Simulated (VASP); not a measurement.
# GaP in VASP: notebook

The runs below take GaP through single point, relaxation of the atoms, with PBE.

Everything below comes from runs of VASP 6.6.1. Logs are shortened: lines on timing, memory, paths and dates and some standing lists are left out, and cuts for length are marked.

## Step 1: The cell of the first run

Symmetry: F-43m, No. 216, cubic system. The conventional cell has a = 5.585 Å, b = 5.585 Å, c = 5.585 Å, α = 90.00°, β = 90.00°, γ = 90.00°. Ga (site symmetry -43m) has 4 P at 2.42 Å within 3.2 Å. P (site symmetry -43m) has 4 Ga at 2.42 Å within 3.2 Å.

## Step 2: Single point, PBE

Input file INCAR:

```
PREC = Accurate
ENCUT = 500
EDIFF = 1E-6
ISMEAR = 0
SIGMA = 0.02
LREAL = F
LASPH = T
NELM = 120
ALGO = Normal
ISIF = 2
LWAVE = F
LCHARG = F
GGA = PE
ISYM = 0
NBANDS = 16
GGA_COMPAT = F
```

Input file KPOINTS:

```
Automatic mesh
0
Gamma
  8 8 8
  0.5 0.5 0.5
```

Input file POSCAR:

```
GaP
1.0
    0.0000000000      2.7926770607      2.7926770607
    2.7926770607      0.0000000000      2.7926770607
    2.7926770607      2.7926770607      0.0000000000
Ga P
1 1
Direct
    0.0000000000      0.0000000000      0.0000000000
    0.2500000000      0.2500000000      0.2500000000
```

Potentials or basis: VASP PAW PBE potentials, release 64 (Ga_d, P).

Command:

```sh
$ cat potpaw_PBE.64/Ga_d/POTCAR potpaw_PBE.64/P/POTCAR > POTCAR
$ mpirun -np 1 vasp_std > vasp.out
```

OUTCAR:

```text
PREC = Accurate
   ENCUT = 500
   EDIFF = 1E-6
   ISMEAR = 0
   LREAL = F
   LASPH = T
   NELM = 120
   ISIF = 2
   GGA = PE
   ISYM = 0

 ion  position               nearest neighbor table
   1  0.000  0.000  0.000-   2 2.42   2 2.42   2 2.42   2 2.42
   2  0.250  0.250  0.250-   1 2.42   1 2.42   1 2.42   1 2.42

IMPORTANT INFORMATION: All symmetrisations will be switched off!
NOSYMM: (Re-)initialisation of all symmetry stuff for point group C_1.

----------------------------------------------------------------------------------------

                                     Primitive cell

  volume of cell :      43.5604

  direct lattice vectors                    reciprocal lattice vectors
     0.000000000  2.792677061  2.792677061    -0.179039677  0.179039677  0.179039677
     2.792677061  0.000000000  2.792677061     0.179039677 -0.179039677  0.179039677
     2.792677061  2.792677061  0.000000000     0.179039677  0.179039677 -0.179039677

  length of vectors
     3.949441775  3.949441775  3.949441775     0.310105818  0.310105818  0.310105818

  position of ions in fractional coordinates (direct lattice)
     0.000000000  0.000000000  0.000000000
     0.250000000  0.250000000  0.250000000

  ion indices of the primitive-cell ions
   primitive index   ion index
                 1           1
                 2           2

----------------------------------------------------------------------------------------

 KPOINTS: Automatic mesh

Automatic generation of k-mesh.
 Grid dimensions read from file:
 generate k-points for:    8    8    8

 Generating k-lattice:

  Cartesian coordinates                     Fractional coordinates (reciprocal lattice)
    -0.022379960  0.022379960  0.022379960     0.125000000  0.000000000  0.000000000
     0.022379960 -0.022379960  0.022379960     0.000000000  0.125000000  0.000000000
     0.022379960  0.022379960 -0.022379960     0.000000000  0.000000000  0.125000000

  Length of vectors
     0.038763227  0.038763227  0.038763227

  Shift w.r.t. Gamma in fractional coordinates (k-lattice)
     0.500000000  0.500000000  0.500000000

 Subroutine IBZKPT returns following result:
 ===========================================

 Found   1024 irreducible k-points:

 Following reciprocal coordinates:
            Coordinates               Weight
  0.062500  0.062500  0.062500      2.000000
  0.062500  0.000000  0.000000      2.000000
  0.000000  0.000000 -0.062500      2.000000
  0.000000  0.062500  0.000000      2.000000
  0.187500  0.062500  0.062500      2.000000
  0.062500  0.187500  0.062500      2.000000
[... 16 lines left out ...]
  0.000000  0.250000 -0.062500      2.000000
  0.250000  0.000000 -0.062500      2.000000
 [... further k-points ...]
   k-points           NKPTS =   1024   k-points in BZ     NKDIM =   1024   number of bands    NBANDS=     16
   number of dos      NEDOS =    301   number of ions     NIONS =      2
   total plane-waves  NPLWV =  27000
   dimension x,y,z NGX =    30 NGY =   30 NGZ =   30
   dimension x,y,z NGXF=    60 NGYF=   60 NGZF=   60
   ions per type =               1   1
   NGX,Y,Z   is equivalent  to a cutoff of  12.63, 12.63, 12.63 a.u.
   NGXF,Y,Z  is equivalent  to a cutoff of  25.26, 25.26, 25.26 a.u.
 SYSTEM =  unknown system
   PREC   = accura    normal or accurate (medium, high low for compatibility)
   ISTART =      0    job   : 0-new  1-cont  2-samecut
   ICHARG =      2    charge: 1-file 2-atom 10-const
   ISPIN  =      1    spin polarized calculation?
   LNONCOLLINEAR =      F non collinear calculations
   LSORBIT =      F    spin-orbit coupling
   LASPH  =      T    aspherical Exc in radial PAW
   ENCUT  =  500.0 eV  36.75 Ry    6.06 a.u.   7.20  7.20  7.20*2*pi/ulx,y,z
   NELM   =    120;   NELMIN=  2; NELMDL= -5     # of ELM steps
   EDIFF  = 0.1E-05   stopping-criterion for ELM
   LREAL  =      F    real-space projection
   EDIFFG = 0.1E-04   stopping-criterion for IOM
   NSW    =      0    number of steps for IOM
   IBRION =     -1    ionic relax: 0-MD 1-quasi-New 2-CG
   NFREE  =      0    steps in history (QN), initial steepest desc. (CG)
   ISIF   =      2    stress and relaxation
   ISYM   =      0    0-nonsym 1-usesym 2-fastsym
   POTIM  = 0.5000    time-step for ionic-motion
   TEBEG  =    0.0;   TEEND  =   0.0 temperature during run
   PSTRESS=    0.0 pullay stress
   NELECT =      18.0000    total number of electrons
   NUPDOWN=      -1.0000    fix difference up-down
   EMIN   =  10.00;   EMAX   =-10.00  energy-range for DOS
   EFERMI =   0.00;   METHOD = LEGACY
   ISMEAR =     0;   SIGMA  =   0.02  broadening in eV -4-tet -1-fermi 0-gaus
   EFERMI_NEDOS =   21; number of points for ismear=-14 and -15
   IALGO  =     38    algorithm
   IMIX   =      4    mixing-type and parameters
     AMIX     =   0.40;   BMIX     =  1.00
     AMIX_MAG =   1.60;   BMIX_MAG =  1.00
  volume/ion in A,a.u.               =      21.78       146.98
  Fermi-wavevector in a.u.,A,eV,Ry     =   1.219368  2.304272 20.229950  1.486859
  Thomas-Fermi vector in A             =   2.354623
   LORBIT       =      0    0 simple, 1 ext, 2 COOP (PROOUT), +10 PAW based schemes
   GGA     = PE    functional components
   LHFCALC =     F    Hartree Fock is set to
   AEXX    =    0.0000 exact exchange contribution
   IVDW    =     0    specifies the selected vdW correction
   LEPSILON=     F    determine dielectric tensor
   LRPA    =     F    only Hartree local field effects (RPA)
 non-spin polarized calculation
 Gauss-broadening in eV      SIGMA  =   0.02
  energy-cutoff  :      500.00
  volume of cell :       43.56
 maximum number of plane-waves:      1122
 NGX is ok and might be reduce to    30
   NGX = 15   NGY = 15   NGZ = 15

 number of electron      18.0000015 magnetization

 Free energy of the ion-electron system (eV)
  ---------------------------------------------------
  ext. energy  EPLUGINS =         0.00000000
  ---------------------------------------------------
  free energy    TOTEN  =        -9.11045468 eV

  energy without entropy =       -9.11045468  energy(sigma->0) =       -9.11045468

 E-fermi :   4.0228     XC(G=0):  -9.5036

 val. band max:        3.8749719005   @ k =   0.0625   0.0625   0.0625
 cond. band min:       5.4144033940   @ k =   0.0000   0.4375   0.0000
 fundamental gap:      1.5394314934
 Fermi energy:         4.0227986576

 k-point     1 :       0.0625    0.0625    0.0625
  band No.  band energies     occupation
      1     -10.5151      2.00000
      2     -10.5116      2.00000
      3     -10.5116      2.00000
      4     -10.4334      2.00000
      5     -10.4334      2.00000
      6      -7.9867      2.00000
[... 8 lines left out ...]
     15      13.4055      0.00000
     16      13.4055      0.00000

 k-point     2 :       0.0625    0.0000    0.0000
  band No.  band energies     occupation
      1     -10.5151      2.00000
      2     -10.5116      2.00000
      3     -10.5116      2.00000
      4     -10.4334      2.00000
      5     -10.4334      2.00000
      6      -7.9867      2.00000
[... 8 lines left out ...]
     15      13.4055      0.00000
     16      13.4055      0.00000

 k-point     3 :       0.0000    0.0000   -0.0625
  band No.  band energies     occupation
      1     -10.5151      2.00000
      2     -10.5116      2.00000
      3     -10.5116      2.00000
      4     -10.4334      2.00000
      5     -10.4334      2.00000
      6      -7.9867      2.00000
[... 8 lines left out ...]
     15      13.4055      0.00000
     16      13.4055      0.00000

 k-point     4 :       0.0000    0.0625    0.0000
  band No.  band energies     occupation
      1     -10.5151      2.00000
      2     -10.5116      2.00000
      3     -10.5116      2.00000
      4     -10.4334      2.00000
      5     -10.4334      2.00000
      6      -7.9867      2.00000
[... 8 lines left out ...]
     15      13.4055      0.00000
     16      13.4055      0.00000

 k-point     5 :       0.1875    0.0625    0.0625
  band No.  band energies     occupation
      1     -10.5277      2.00000
      2     -10.5077      2.00000
      3     -10.5055      2.00000
      4     -10.4346      2.00000
      5     -10.4321      2.00000
      6      -7.7445      2.00000
[... 8 lines left out ...]
     15      13.1680      0.00000
     16      13.7154      0.00000

 k-point     6 :       0.0625    0.1875    0.0625
  band No.  band energies     occupation
      1     -10.5277      2.00000
      2     -10.5077      2.00000
      3     -10.5055      2.00000
      4     -10.4346      2.00000
      5     -10.4321      2.00000
      6      -7.7445      2.00000
[... 8 lines left out ...]
     15      13.1680      0.00000
     16      13.7154      0.00000
[... 267 lines left out ...]
 k-point    21 :       0.3125    0.2500    0.2500
  band No.  band energies     occupation
      1     -10.5493      2.00000
      2     -10.4997      2.00000
      3     -10.4980      2.00000
      4     -10.4339      2.00000
      5     -10.4304      2.00000
      6      -7.1813      2.00000
[... 8 lines left out ...]
     15      13.4151      0.00000
     16      14.0323      0.00000

 k-point    22 :       0.0625   -0.2500    0.0000
  band No.  band energies     occupation
      1     -10.5493      2.00000
      2     -10.4997      2.00000
      3     -10.4980      2.00000
      4     -10.4339      2.00000
      5     -10.4304      2.00000
      6      -7.1813      2.00000
[... 8 lines left out ...]
     15      13.4151      0.00000
     16      14.0323      0.00000

 k-point    23 :       0.0000    0.2500   -0.0625
  band No.  band energies     occupation
      1     -10.5493      2.00000
      2     -10.4997      2.00000
      3     -10.4980      2.00000
      4     -10.4339      2.00000
      5     -10.4304      2.00000
      6      -7.1813      2.00000
[... 8 lines left out ...]
     15      13.4151      0.00000
     16      14.0323      0.00000

 k-point    24 :       0.2500    0.0000   -0.0625
  band No.  band energies     occupation
      1     -10.5493      2.00000
      2     -10.4997      2.00000
      3     -10.4980      2.00000
      4     -10.4339      2.00000
      5     -10.4304      2.00000
      6      -7.1813      2.00000
[... 8 lines left out ...]
     15      13.4151      0.00000
     16      14.0323      0.00000

 [... further k-points ...]

------------------------ aborting loop because EDIFF is reached ----------------------------------------

  FORCE on cell =-STRESS in cart. coord.  units (eV):
  Direction    XX          YY          ZZ          XY          YZ          ZX
  --------------------------------------------------------------------------------------
  -------------------------------------------------------------------------------------
  Total       -0.8243660     -0.8243669     -0.8243681      0.0000266      0.0000311      0.0000306
  in kB      -30.3206490    -30.3206837    -30.3207282      0.0009792      0.0011443      0.0011262
  external PRESSURE =     -30.3206870 kB  Pullay stress =       0.0000000 kB

 VOLUME and BASIS-vectors are now :
 -----------------------------------------------------------------------------
  energy-cutoff  :      500.00
  volume of cell :       43.56
      direct lattice vectors                 reciprocal lattice vectors
     0.000000000  2.792677061  2.792677061    -0.179039677  0.179039677  0.179039677
     2.792677061  0.000000000  2.792677061     0.179039677 -0.179039677  0.179039677
     2.792677061  2.792677061  0.000000000     0.179039677  0.179039677 -0.179039677

 POSITION                                       TOTAL-FORCE (eV/Angst)
 -----------------------------------------------------------------------------------
      0.00000      0.00000      0.00000         0.000000      0.000001     -0.000000
      1.39634      1.39634      1.39634        -0.000000     -0.000001      0.000000
 -----------------------------------------------------------------------------------
    total drift:                                0.000000      0.000002     -0.000001

  FREE ENERGIE OF THE ION-ELECTRON SYSTEM (eV)
  ---------------------------------------------------
  free  energy   TOTEN  =        -9.1104546810 eV

  energy  without entropy=       -9.1104546810  energy(sigma->0) =       -9.11045468
```

Run time: 11 min. Hardware: 1 thread of Intel Xeon Platinum 8259CL at 2.50GHz (Skylake/Cascade Lake), shared host; peak memory 0.71 GiB.

What came out:

| Property | Result |
| --- | --- |
| Free energy | -9.1105 eV |
| Pressure | -3.0 GPa |
| Band gap on the k mesh | 1.54 eV (least direct gap 1.71 eV) |

Levels at points of the mesh, in eV from the valence-band top:
```
           k point  band 5  band 6  band 7  band 8  band 9  band 10  band 11  band 12  band 13  band 14
(0.06, 0.06, 0.06)  -14.31  -11.86   -0.55    0.00    0.00     1.71     4.02     4.05     4.05     8.80
```

Caveat: the cell stands under tension; a shifted mesh leaves out Γ, where band edges can lie. A k mesh can miss the band edges.

## Step 3: Relaxation of the atoms, PBE (shear of c along a, cell held: +1.5 %)

Input file INCAR:

```
ALGO = Normal ; EDIFF = 1E-7
EDIFFG = -0.008 ; ENCUT = 450
GGA = PE ; GGA_COMPAT = False
IBRION = 2 ; ISIF = 2
ISMEAR = 0 ; KPAR = 4
LASPH = True ; LCHARG = False
LREAL = False ; LWAVE = False
NELM = 120 ; NELMIN = 4
NSW = 60 ; PREC = Accurate
SIGMA = 0.02
```

Input file KPOINTS:

```
k-points
0
Gamma
  8 8 6
```

Input file POSCAR:

```
GaP
1.0
    2.7525584901      2.7525584901      0.0000000000
   -2.7525584901      2.7525584901      0.0000000000
    0.0583905832      0.0583905832      5.5051169803
Ga P
2 2
Direct
    0.0000000000      0.0000000000      0.0000000000
    0.5000000000      0.5000000000      0.5000000000
    0.5000000000      0.0000000000      0.7500000000
    0.0000000000      0.5000000000      0.2500000000
```

Potentials or basis: VASP PAW PBE potentials, release 64 (Ga_d, P).

Command:

```sh
$ cat potpaw_PBE.64/Ga_d/POTCAR potpaw_PBE.64/P/POTCAR > POTCAR
$ mpirun -np 4 vasp_std > vasp.out
```

It took 79 s on 4 MPI ranks of Intel Xeon Platinum 8259CL at 2.50GHz (Skylake/Cascade Lake), shared host; peak memory 0.3 GiB.

It converged, with:

| Item | Value |
| --- | --- |
| Free energy | -18.2494 eV |
| Energy gained by relaxing | 0.3 meV/atom |
| Ionic steps | 3 |
| Pressure after relaxing | 0.0 GPa |
| Largest force after relaxing | 0.003 eV/Å |
| Band gap on the k mesh | 1.42 eV |

Forces on the atoms (eV/Å):
```
Ga   0.000  0.000 -0.003
Ga   0.000  0.000 -0.003
P    0.000  0.000  0.003
P    0.000  0.000  0.003
```

Stress tensor (GPa, compression positive):
```
-0.05 -0.02 -0.69
-0.02 -0.05 -0.69
-0.69 -0.69 -0.05
```

Step by step:
```
step  energy change (eV)  largest force (eV/Å)  pressure (GPa)
   1              0.0000                0.0995           -0.02
   2             -0.0010                0.0101           -0.05
   3             -0.0011                0.0033           -0.05
```

Final structure:
```
Ga P
1.0
     2.75256    2.75256    0.00000
    -2.75256    2.75256    0.00000
     0.05839    0.05839    5.50512
Ga P
2 2
Cartesian
  2.7488 2.7488 0.0003
  0.0254 2.7780 2.7529
  1.4238 1.4238 4.1285
  -1.3579 1.3946 1.3760
```

Levels at points of the mesh, in eV from the valence-band top:
```
           k point  band 15  band 16  band 17  band 18  band 19  band 20  band 21  band 22
(0.00, 0.00, 0.00)    -2.63    -0.11    -0.05     0.00     1.52     1.66     1.79     3.76
(0.50, 0.00, 0.00)    -3.31    -3.31    -1.21    -1.21     3.06     3.06     5.56     5.56
(0.00, 0.50, 0.00)    -3.32    -3.32    -1.20    -1.20     3.06     3.06     5.53     5.53
(0.50, 0.50, 0.00)    -2.69    -2.69    -2.57    -2.57     1.62     1.62     1.84     1.84
(0.00, 0.00, 0.50)    -1.67    -1.67    -1.66    -1.66     2.16     2.16     3.60     3.60
(0.50, 0.00, 0.50)    -1.19    -1.16    -1.09    -1.06     1.42     1.63     4.61     4.67
(0.00, 0.50, 0.50)    -1.15    -1.15    -1.10    -1.10     1.53     1.53     4.64     4.64
(0.50, 0.50, 0.50)    -3.49    -3.49    -3.33    -3.33     4.58     4.58     4.73     4.73
```

Caveat: the cell differs from its parent crystal (shear of c along a, cell held: +1.5 %).

## Step 4: Single point, PBE

Input file INCAR:

```
PREC = Accurate ; ENCUT = 520
EDIFF = 1E-7 ; ISMEAR = 0
SIGMA = 0.01 ; LREAL = Auto
LASPH = True ; NELM = 80
ALGO = Normal ; ISIF = 2
LWAVE = False ; LCHARG = False
GGA = PE ; NBANDS = 86
```

Input file KPOINTS:

```
Automatic mesh
0
Gamma
  2 2 2
```

Input file POSCAR:

```
GaP
1.0
    0.0000000000      5.5051169748     -5.5051169748
    5.5051169748      5.5051169748      0.0000000000
    5.5051169748      0.0000000000     -5.5051169748
Ga P
8 8
Direct
    0.5000000000      0.5000000000      0.0000000000
    0.5000000000      0.0000000000      0.0000000000
    1.0000000000      0.5000000000      0.0000000000
    1.0000000000      0.0000000000      0.0000000000
    0.5000000000      0.5000000000      0.5000000000
    0.5000000000      0.0000000000      0.5000000000
    1.0000000000      0.5000000000      0.5000000000
    1.0000000000      0.0000000000      0.5000000000
    0.3750000000      0.3750000000      0.3750000000
    0.3750000000      0.8750000000      0.3750000000
    0.8750000000      0.3750000000      0.3750000000
    0.8750000000      0.8750000000      0.3750000000
    0.3750000000      0.3750000000      0.8750000000
    0.3750000000      0.8750000000      0.8750000000
    0.8750000000      0.3750000000      0.8750000000
    0.8750000000      0.8750000000      0.8750000000
```

Command:

```sh
$ cat potpaw_PBE.64/Ga_d/POTCAR potpaw_PBE.64/P/POTCAR > POTCAR
$ mpirun -np 1 vasp_std > vasp.out
```

Run time: 6.5 min. Hardware: 1 thread of Intel Xeon 8259CL, shared host; peak memory 0.49 GiB.

Results (log left out):

- Free energy: -71.9170 eV
- Pressure: 0.4 GPa
- Band gap on the k mesh: 1.56 eV

Levels at points of the mesh, in eV from the valence-band top:
```
           k point  band 70  band 71  band 72  band 73  band 74  band 75
(0.00, 0.00, 0.00)     0.00     0.00     0.00     1.56     1.56     1.56
(0.50, 0.00, 0.00)    -0.64    -0.64    -0.64     2.03     2.03     2.45
(0.50, 0.50, 0.00)    -1.16    -1.16    -1.16     2.18     2.18     3.09
```

Caveat: the k points lie up to 0.49 Å⁻¹ apart. A k mesh can miss the band edges.

## Step 5: Overview

| task | cell | k mesh | cutoff (eV) | smearing | gap on the mesh (eV) | pressure (GPa) |
| --- | --- | --- | --- | --- | --- | --- |
| single point | a = 3.949 Å, angles 60.0°, 2 atoms, atomic positions A | 8 × 8 × 8, shifted | 500 | gaussian 0.02 eV | 1.54 | -3.0 |
| relaxation of the atoms | atoms relaxed from a = 3.893, b = 3.893, c = 5.506 Å, angles 90.0, 89.1, 90.0°, 4 atoms, atomic positions B | 8 × 8 × 6 | 450 | gaussian 0.02 eV | 1.42 | 0.0 |
| single point | a = 7.785 Å, angles 60.0°, 16 atoms, atomic positions C | 2 × 2 × 2 | 520 | gaussian 0.01 eV | 1.56 | 0.4 |

Alike in all rows: level PBE; potentials or basis VASP PAW PBE potentials, release 64 (Ga_d, P); no spin polarisation.

Caveats: some runs use coarse meshes; the cell stands under tension (at least some runs); a shifted mesh leaves out Γ, where band edges can lie (at least some runs).

Absolute energies hang on the potentials; compare differences alone.
